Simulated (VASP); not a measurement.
MoS2, a slab with vacuum:

```
Mo S
1.0
     3.18387    0.00000    0.00000
    -1.59194    2.75731    0.00000
     0.00000    0.00000   30.57252
Mo S
1 2
Direct
  0.33333 0.66667 0.29438
  0.66667 0.33333 0.34516
  0.66667 0.33333 0.24360
```

Program: VASP 6.6.1. Alike in all runs: task single point; no spin polarisation; cell as given; cutoff (eV) 520; smearing gaussian 0.01 eV.

Order these runs on this cell by their band gap on the k mesh, lowest first.
A. level HSE06; potentials or basis VASP PAW PBE potentials, release 64 (Mo_sv, S); k mesh 6 × 6 × 1; grid for exact exchange (PRECFOCK) Normal; share of exact exchange 0.25; screening parameter 0.2079 1/Å
B. level LDA; potentials or basis VASP PAW LDA potentials, release 64 (Mo_sv, S); k mesh 12 × 12 × 1
C. level r2SCAN0; potentials or basis VASP PAW PBE potentials, release 64 (Mo_sv, S); k mesh 6 × 6 × 1; grid for exact exchange (PRECFOCK) Normal; share of exact exchange 0.25

B (1.60 eV), A (2.12 eV), C (2.88 eV).

A k mesh can miss the band edges.

Run times: 3 timed runs behind this (inputs of 3 atoms) needed 2.2 to 83 min of wall time each, on one MPI rank of various AMD EPYC and Intel Xeon processors. The hosts were shared, so the times are rough.
